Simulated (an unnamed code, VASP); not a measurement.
**BaO: VASP beside the unnamed code**

```xyz
2
Lattice="-0.0240 2.7295 2.7295 2.7295 -0.0240 2.7295 2.7295 2.7295 -0.0240" Properties=species:S:1:pos:R:3 pbc="T T T"
Ba    0.0000    0.0000    0.0000
O     2.7175    2.7175    2.7175
```

Change from the starting cell: strained cell.

Alike in both runs: task relaxation of the atoms; functional PBEsol; k mesh 9 × 9 × 9; occupations gaussian, width 0.02 eV; no spin polarisation.

|  | VASP | unnamed code |
| --- | --- | --- |
| version | VASP 6.6.1 | unnamed code |
| potentials or method | VASP PAW PBE potentials, release 64 (Ba_sv, O) | scalar-relativistic, plane waves, PAW |
| plane-wave cutoff (eV) | 520 | 420 |
| valence electrons in the cell | 16 | 16 |

The unnamed code gave:

```
gap on the k mesh at the Fermi level, each at its own relaxed structure (eV) : 1.91
```

Question: Which values does VASP return?

Answer: gap on the k mesh at the Fermi level, each at its own relaxed structure (eV): 1.84.

VASP's potentials were made for PBE, not for PBEsol. The unnamed code's warnings: stress scf threshold loose.

Neither program's run includes spin-orbit coupling. Noted on VASP's run: the relaxation stopped at its first step, so nothing moved.

Time and hardware:

|  | VASP | unnamed code |
| --- | --- | --- |
| wall time | not given | 1.9 s |
| run on | 1 core | 4 threads |
| processor | virtual AMD Turin | AMD EPYC (Zen 3) |
| launch command | `mpirun -np 1 vasp_std > vasp.out` | `dft run input.yaml --threads 4 --pin off --max-ram 8192MiB --backend cpu --events-out ev --progress --plain --runs-dir out` |

Each time is that of a single run on a host shared with other jobs, which can slow it. The unnamed code's time covers its whole relaxation. The unnamed code was a development build. These times show the scale of the cost.
